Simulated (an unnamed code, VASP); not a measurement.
## Si in VASP and in the unnamed code

INCAR

```
SYSTEM = Si
ALGO = Normal
EDIFF = 1E-6
EDIFFG = -0.04
ENCUT = 600
GGA = PE
IBRION = 2
ISIF = 3
ISMEAR = 0
LASPH = .TRUE.
LCHARG = .FALSE.
LREAL = .FALSE.
LWAVE = .FALSE.
NELM = 60
NSW = 90
PREC = Accurate
SIGMA = 0.1
```

File KPOINTS:

```
k-points
0
G
  8 8 8
  0 0 0
```

Contents of POSCAR:

```
Si
1.0
   -1.6381592100      1.6422863900      2.0416471600
    1.6381592100     -1.6422863900      2.0416471600
    1.6381592100      1.6422863900     -2.0416471600
Si
1
Direct
    0.5000000000      0.0000000000      0.5000000000
```

Input for the unnamed code:

```yaml
crystal:
  lattice:
    - [-1.63815921, 1.64228639, 2.04164716]
    - [1.63815921, -1.64228639, 2.04164716]
    - [1.63815921, 1.64228639, -2.04164716]
  atoms:
    - { symbol: Si, position: [0.5, 0.0, 0.5] }
basis:
  ecutwfc: 420
kpoints:
  mp_grid: { grid: [8, 8, 8] }
hamiltonian:
  xc: pbe
scf:
  occupations: { method: gaussian, width: 0.1 }
  lower_state_search: "off"
output:
  forces: true
  stress: true
  eigenvalues: true
relax:
  adjacent_minimum: "off"
  f_tol: 0.04
  max_steps: 70
  cell: { stress_tol: 0.4 }
```

Alike in both runs: task relaxation of cell and atoms; functional PBE; k mesh 8 × 8 × 8; occupations gaussian, width 0.1 eV; no spin polarisation.

|  | VASP | unnamed code |
| --- | --- | --- |
| version | VASP 6.6.1 | unnamed code |
| potentials or method | VASP PAW PBE potentials, release 64 (Si), cutoff 600 eV | scalar-relativistic, plane waves, PAW |
| valence electrons in the cell | 4 | 4 |

|  | VASP | unnamed code | unnamed code less VASP |
| --- | --- | --- | --- |
| gap on the k mesh at the Fermi level, each at its own relaxed structure (eV) | none | none | - |
| relaxed volume (Å³/atom) | 14.48 | 14.48 | -0.003 |
| relaxed cell length with the largest relative difference (Å) | 2.668 | 2.669 | +0.0007 |

A gap of «none» marks a metal or a gap that the smearing closes.

Noted on VASP's run: the volume moved by over 15 %.

Time and hardware:

- unnamed code: 30 s of wall time on 1 thread of an Intel Xeon at 2.5 GHz (Skylake/Cascade Lake), started by `dft run input.yaml --threads 1 --pin off --max-ram 2560MiB --backend cpu --events-out ev --progress --plain --runs-dir out`.

Each time is that of a single run on a shared host, so it is rough. The unnamed code's time covers its whole relaxation, of 14 steps. The unnamed code was a development build.
